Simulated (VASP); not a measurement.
The system is AcTe.

```
Ac Te
1.0
     4.41044    0.00000    0.00000
    -2.20522    3.81955    0.00000
     0.00000    0.00000    9.00432
Ac Te
2 2
Direct
  0.00000 0.00000 0.00000
  0.00000 0.00000 0.50000
  0.33333 0.66667 0.25000
  0.66667 0.33333 0.75000
```

- Program: VASP 6.6.1
- Task: relaxation of shape and atoms at fixed volume
- Functional: PBE
- Potentials or basis: VASP PAW PBE potentials, release 64 (Ac, Te)
- Cutoff: 600 eV
- k mesh: 10 × 10 × 4
- Occupations: gaussian, width 0.05 eV
- Spin: no spin polarisation

At the start: pressure -0.1 GPa; volume 37.92 Å³/atom.

How do energy, volume and symmetry change on relaxing?

Over 7 steps the energy falls by 5.6 meV/atom; space group P6_3/mmc (No. 194, to 0.1 Å) before and after.

Step by step:
```tsv
step	energy change (eV)	largest force (eV/Å)	pressure (GPa)	volume (Å³)
1	0.0000	0.0000	-0.06	151.69
2	-0.0062	0.0000	0.02	151.69
3	-0.0115	0.0000	0.14	151.69
4	-0.0204	0.0000	0.35	151.69
5	0.0039	0.0000	0.86	151.69
6	-0.0223	0.0000	0.42	151.69
7	-0.0224	0.0000	0.45	151.69
```

Final structure:
```cif
data_structure
_symmetry_space_group_name_H-M 'P 1'
_symmetry_Int_Tables_number 1
_cell_length_a 4.5432
_cell_length_b 4.5432
_cell_length_c 8.4858
_cell_angle_alpha 90.000
_cell_angle_beta 90.000
_cell_angle_gamma 120.000
_cell_volume 151.69
loop_
_atom_site_label
_atom_site_type_symbol
_atom_site_fract_x
_atom_site_fract_y
_atom_site_fract_z
_atom_site_occupancy
Ac1 Ac 0.00000 0.00000 0.00000 1
Ac2 Ac 0.00000 0.00000 0.50000 1
Te1 Te 0.33333 0.66667 0.25000 1
Te2 Te 0.66667 0.33333 0.75000 1
```

Timing: the PBE cell relaxation behind this (4 atoms in its input) took 7.3 min of wall time on one MPI rank of Intel Xeon 6975P-C (Granite Rapids). Command: `mpirun -np 1 vasp_std > vasp.out`. The host was shared with other jobs, which can slow a run.
